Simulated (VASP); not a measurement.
# PtS2 in VASP: further runs

Aim: see how the results for PtS2 move with the level of theory and the settings. Levels: PBE+D3(BJ), PBEsol+D3(BJ). Tasks: single point.

All numbers are computed with VASP 6.6.1; they aren't measurements. Logs are shortened: lines on timing, memory, paths and dates and some standing lists are left out, and cuts for length are marked.

## (1) The cell of the first run

The cell holds a slab with vacuum, 3 atoms: a = 3.542 Å, b = 3.542 Å, c = 17.984 Å, α = 90.00°, β = 90.00°, γ = 120.00°.

## (2) Single point, PBE+D3(BJ)

Contents of INCAR:

```
  ALGO = Normal
  DIPOL = 0.5 0.5 0.291
  EDIFF = 1E-6
  ENCUT = 400
  GGA = PE
  GGA_COMPAT = F
  IDIPOL = 3
  ISIF = 2
  ISMEAR = 0
  IVDW = 12
  LASPH = T
  LCHARG = F
  LDIPOL = T
  LREAL = F
  LWAVE = F
  NBANDS = 18
  NELM = 120
  NELMDL = -8
  PREC = Accurate
  SIGMA = 0.05
```

Contents of KPOINTS:

```
k-points
0
Gamma
  9 9 1
```

Contents of POSCAR:

```
PtS2
1.0
    3.5415266177      0.0000000000      0.0000000000
   -1.7707633089      3.0670520191      0.0000000000
    0.0000000000      0.0000000000     17.9835350921
S Pt
2 1
Direct
    0.6666666667      0.3333333333      0.2224256788
    0.3333333333      0.6666666667      0.3605261735
    0.0000000000      0.0000000000      0.2914759261
```

Potentials or basis: VASP PAW PBE potentials, release 64 (S, Pt).

The run is started by

```
> cat potpaw_PBE.64/S/POTCAR potpaw_PBE.64/Pt/POTCAR > POTCAR
> mpirun -np 1 vasp_std > vasp.out
```

OUTCAR:

```text
EDIFF = 1E-6
   ENCUT = 400
   GGA = PE
   ISIF = 2
   ISMEAR = 0
   IVDW = 12
   LASPH = T
   LREAL = F
   NELM = 120
   NELMDL = -8
   PREC = Accurate
 IVDW          = 12

 ion  position               nearest neighbor table
   1  0.667  0.333  0.222-   3 2.39   3 2.39   3 2.39
   2  0.333  0.667  0.361-   3 2.39   3 2.39   3 2.39
   3  0.000  0.000  0.291-   1 2.39   1 2.39   1 2.39   2 2.39   2 2.39   2 2.39

  LATTYP: Found a hexagonal cell.
 ALAT       =     3.5415266177
 C/A-ratio  =     5.0779048228

  Lattice vectors:

 A1 = (   3.5415266177,   0.0000000000,   0.0000000000)
 A2 = (  -1.7707633089,   3.0670520191,   0.0000000000)
 A3 = (   0.0000000000,   0.0000000000,  17.9835350921)

Analysis of symmetry for initial positions (statically):
=====================================================================
 Subroutine PRICEL returns:
 Original cell was already a primitive cell.

 Routine SETGRP: Setting up the symmetry group for a
 hexagonal supercell.

 Subroutine GETGRP returns: Found 12 space group operations
 (whereof  6 operations were pure point group operations)
 out of a pool of 24 trial point group operations.

The static configuration has the point symmetry C_3v.
 The point group associated with its full space group is D_3d.

Analysis of symmetry for dynamics (positions and initial velocities):
=====================================================================
 Subroutine PRICEL returns:
 Original cell was already a primitive cell.

 Routine SETGRP: Setting up the symmetry group for a
 hexagonal supercell.

 Subroutine GETGRP returns: Found 12 space group operations
 (whereof  6 operations were pure point group operations)
 out of a pool of 24 trial point group operations.

The dynamic configuration has the point symmetry C_3v.
 The point group associated with its full space group is D_3d.

 Subroutine INISYM returns: Found 12 space group operations
 (whereof  6 operations are pure point group operations),
 and found     1 'primitive' translations

----------------------------------------------------------------------------------------

                                     Primitive cell

  volume of cell :     195.3380

  direct lattice vectors                    reciprocal lattice vectors
     3.541526618  0.000000000  0.000000000     0.282364107  0.163022993  0.000000000
    -1.770763309  3.067052019  0.000000000     0.000000000  0.326045986  0.000000000
     0.000000000  0.000000000 17.983535092     0.000000000  0.000000000  0.055606420

  length of vectors
     3.541526618  3.541526618 17.983535092     0.326045986  0.326045986  0.055606420

  position of ions in fractional coordinates (direct lattice)
     0.666666667  0.333333333  0.222425679
     0.333333333  0.666666667  0.360526173
     0.000000000  0.000000000  0.291475926

  ion indices of the primitive-cell ions
   primitive index   ion index
                 1           1
                 2           2
                 3           3

----------------------------------------------------------------------------------------

 KPOINTS: k-points

Automatic generation of k-mesh.
 Grid dimensions read from file:
 generate k-points for:    9    9    1

 Generating k-lattice:

  Cartesian coordinates                     Fractional coordinates (reciprocal lattice)
     0.031373790  0.018113666  0.000000000     0.111111111  0.000000000  0.000000000
     0.000000000  0.036227332  0.000000000     0.000000000  0.111111111  0.000000000
     0.000000000  0.000000000  0.055606420     0.000000000  0.000000000  1.000000000

  Length of vectors
     0.036227332  0.036227332  0.055606420

  Shift w.r.t. Gamma in fractional coordinates (k-lattice)
     0.000000000  0.000000000  0.000000000

 Subroutine IBZKPT returns following result:
 ===========================================

 Found     12 irreducible k-points:

 Following reciprocal coordinates:
            Coordinates               Weight
  0.000000  0.000000  0.000000      1.000000
  0.111111  0.000000  0.000000      6.000000
  0.222222  0.000000  0.000000      6.000000
  0.333333 -0.000000  0.000000      6.000000
  0.444444  0.000000  0.000000      6.000000
  0.111111  0.111111  0.000000      6.000000
  0.222222  0.111111  0.000000     12.000000
  0.333333  0.111111  0.000000     12.000000
  0.444444  0.111111  0.000000      6.000000
  0.222222  0.222222  0.000000      6.000000
  0.333333  0.222222  0.000000     12.000000
  0.333333  0.333333  0.000000      2.000000
   k-points           NKPTS =     12   k-points in BZ     NKDIM =     12   number of bands    NBANDS=     18
   number of dos      NEDOS =    301   number of ions     NIONS =      3
   total plane-waves  NPLWV =  69120
   dimension x,y,z NGX =    24 NGY =   24 NGZ =  120
   dimension x,y,z NGXF=    48 NGYF=   48 NGZF=  240
   ions per type =               2   1
   NGX,Y,Z   is equivalent  to a cutoff of  11.27, 11.27, 11.09 a.u.
   NGXF,Y,Z  is equivalent  to a cutoff of  22.53, 22.53, 22.19 a.u.
 SYSTEM =  unknown system
   PREC   = accura    normal or accurate (medium, high low for compatibility)
   ISTART =      0    job   : 0-new  1-cont  2-samecut
   ICHARG =      2    charge: 1-file 2-atom 10-const
   ISPIN  =      1    spin polarized calculation?
   LNONCOLLINEAR =      F non collinear calculations
   LSORBIT =      F    spin-orbit coupling
   LASPH  =      T    aspherical Exc in radial PAW
   ENCUT  =  400.0 eV  29.40 Ry    5.42 a.u.   5.78  5.78 29.33*2*pi/ulx,y,z
   NELM   =    120;   NELMIN=  2; NELMDL= -8     # of ELM steps
   EDIFF  = 0.1E-05   stopping-criterion for ELM
   LREAL  =      F    real-space projection
   EDIFFG = 0.1E-04   stopping-criterion for IOM
   NSW    =      0    number of steps for IOM
   IBRION =     -1    ionic relax: 0-MD 1-quasi-New 2-CG
   NFREE  =      0    steps in history (QN), initial steepest desc. (CG)
   ISIF   =      2    stress and relaxation
   ISYM   =      2    0-nonsym 1-usesym 2-fastsym
   POTIM  = 0.5000    time-step for ionic-motion
   TEBEG  =    0.0;   TEEND  =   0.0 temperature during run
   PSTRESS=    0.0 pullay stress
   NELECT =      22.0000    total number of electrons
   NUPDOWN=      -1.0000    fix difference up-down
   EMIN   =  10.00;   EMAX   =-10.00  energy-range for DOS
   EFERMI =   0.00;   METHOD = LEGACY
   ISMEAR =     0;   SIGMA  =   0.05  broadening in eV -4-tet -1-fermi 0-gaus
   EFERMI_NEDOS =   21; number of points for ismear=-14 and -15
   IALGO  =     38    algorithm
   IMIX   =      4    mixing-type and parameters
     AMIX     =   0.40;   BMIX     =  1.00
     AMIX_MAG =   1.60;   BMIX_MAG =  1.00
  volume/ion in A,a.u.               =      65.11       439.40
  Fermi-wavevector in a.u.,A,eV,Ry     =   0.790594  1.494006  8.504169  0.625039
  Thomas-Fermi vector in A             =   1.895966
   LORBIT       =      0    0 simple, 1 ext, 2 COOP (PROOUT), +10 PAW based schemes
   GGA     = PE    functional components
   LHFCALC =     F    Hartree Fock is set to
   AEXX    =    0.0000 exact exchange contribution
   IVDW    =    12    specifies the selected vdW correction
   LEPSILON=     F    determine dielectric tensor
   LRPA    =     F    only Hartree local field effects (RPA)
 non-spin polarized calculation
 Gauss-broadening in eV      SIGMA  =   0.05
  energy-cutoff  :      400.00
  volume of cell :      195.34
 maximum number of plane-waves:      3569
 NGX is ok and might be reduce to    24

 number of electron      21.9999992 magnetization

 dipolmoment           0.000000      0.000000     -0.000018 electrons x Angstroem

 Free energy of the ion-electron system (eV)
  ---------------------------------------------------
  ext. energy  EPLUGINS =         0.00000000
  ---------------------------------------------------
  free energy    TOTEN  =       -15.45225681 eV

  energy without entropy =      -15.45225681  energy(sigma->0) =      -15.45225681

 E-fermi :  -2.7006     XC(G=0):  -3.6844

 val. band max:       -2.9389852608   @ k =   0.1111   0.0000   0.0000
 cond. band min:      -1.0997519385   @ k =   0.2222   0.0000   0.0000
 fundamental gap:      1.8392333223
 Fermi energy:        -2.7005916138

 k-point     1 :       0.0000    0.0000    0.0000
  band No.  band energies     occupation
      1     -16.9423      2.00000
      2     -14.7413      2.00000
      3      -8.4450      2.00000
      4      -8.4450      2.00000
      5      -8.1736      2.00000
      6      -5.7827      2.00000
[... 10 lines left out ...]
     17       3.5592      0.00000
     18       4.8031      0.00000

 k-point     2 :       0.1111    0.0000    0.0000
  band No.  band energies     occupation
      1     -16.7879      2.00000
      2     -14.7734      2.00000
      3      -8.4339      2.00000
      4      -8.3505      2.00000
      5      -8.0307      2.00000
      6      -6.0270      2.00000
[... 10 lines left out ...]
     17       3.9548      0.00000
     18       4.8986      0.00000

 k-point     3 :       0.2222    0.0000    0.0000
  band No.  band energies     occupation
      1     -16.3605      2.00000
      2     -14.8553      2.00000
      3      -8.3601      2.00000
      4      -8.1265      2.00000
      5      -7.6624      2.00000
      6      -6.7875      2.00000
[... 10 lines left out ...]
     17       4.5418      0.00000
     18       5.3433      0.00000

 k-point     4 :       0.3333   -0.0000    0.0000
  band No.  band energies     occupation
      1     -15.7906      2.00000
      2     -14.9408      2.00000
      3      -8.5290      2.00000
      4      -7.9435      2.00000
      5      -7.6128      2.00000
      6      -6.8903      2.00000
[... 123 lines left out ...]
      4      -8.0521      2.00000
      5      -7.4155      2.00000
      6      -6.7363      2.00000
[... 10 lines left out ...]
     17       6.1023      0.00000
     18       6.2853      0.00000

 k-point    11 :       0.3333    0.2222    0.0000
  band No.  band energies     occupation
      1     -15.1525      2.00000
      2     -15.0028      2.00000
      3      -8.6942      2.00000
      4      -8.0443      2.00000
      5      -7.4030      2.00000
      6      -6.5010      2.00000
[... 10 lines left out ...]
     17       6.3671      0.00000
     18       6.8153      0.00000

 k-point    12 :       0.3333    0.3333    0.0000
  band No.  band energies     occupation
      1     -15.0175      2.00000
      2     -15.0175      2.00000
      3      -8.2688      2.00000
      4      -8.0733      2.00000
      5      -8.0733      2.00000
      6      -6.3676      2.00000
[... 10 lines left out ...]
     17       6.5512      0.00000
     18       6.6572      0.00000

------------------------ aborting loop because EDIFF is reached ----------------------------------------

 vacuum level on the upper side and lower side of the slab       (xc-potential included)        -0.258        -0.258

 Edisp (eV)   -0.82899

 E8    (eV) :    -0.3565

  FORCE on cell =-STRESS in cart. coord.  units (eV):
  Direction    XX          YY          ZZ          XY          YZ          ZX
  --------------------------------------------------------------------------------------
  -------------------------------------------------------------------------------------
  Total      -0.17210    -0.17210    -0.11551     0.00000     0.00000     0.00000
  in kB      -1.41160    -1.41160    -0.94746     0.00000     0.00000     0.00000
  external pressure =       -1.26 kB  Pullay stress =        0.00 kB

 VOLUME and BASIS-vectors are now :
 -----------------------------------------------------------------------------
  energy-cutoff  :      400.00
  volume of cell :      195.34
      direct lattice vectors                 reciprocal lattice vectors
     3.541526618  0.000000000  0.000000000     0.282364107  0.163022993  0.000000000
    -1.770763309  3.067052019  0.000000000     0.000000000  0.326045986  0.000000000
     0.000000000  0.000000000 17.983535092     0.000000000  0.000000000  0.055606420

 POSITION                                       TOTAL-FORCE (eV/Angst)
 -----------------------------------------------------------------------------------
      1.77076      1.02235      4.00000         0.000000     -0.000000      0.038558
     -0.00000      2.04470      6.48354        -0.000000      0.000000     -0.038558
      0.00000      0.00000      5.24177         0.000000      0.000000      0.000000
 -----------------------------------------------------------------------------------
    total drift:                                0.000000      0.000000     -0.000389

  FREE ENERGIE OF THE ION-ELECTRON SYSTEM (eV)
  ---------------------------------------------------
  free  energy   TOTEN  =       -16.2812463418 eV

  energy  without entropy=      -16.2812463418  energy(sigma->0) =      -16.28124634

 vacuum level on the upper side and lower side of the slab         3.207         3.206
```

It took 40 s on 1 thread of Intel Xeon (Emerald Rapids), shared host; peak memory 0.25 GiB.

What came out:

```yaml
Free_energy: -16.2812 eV
Largest_force: 0.039 eV/Å
Band_gap_on_the_k_mesh: 1.84 eV (least direct gap 1.92 eV)
Dispersion_energy_per_atom: -0.276 eV
```

Forces in eV/Å, atoms in the order of the input:
```
S    0.000  0.000  0.039
S    0.000  0.000 -0.039
Pt   0.000  0.000  0.000
```

Caveat: spin-orbit coupling is left out, which moves the levels of the heavy elements.

[end of part 1 of 2]
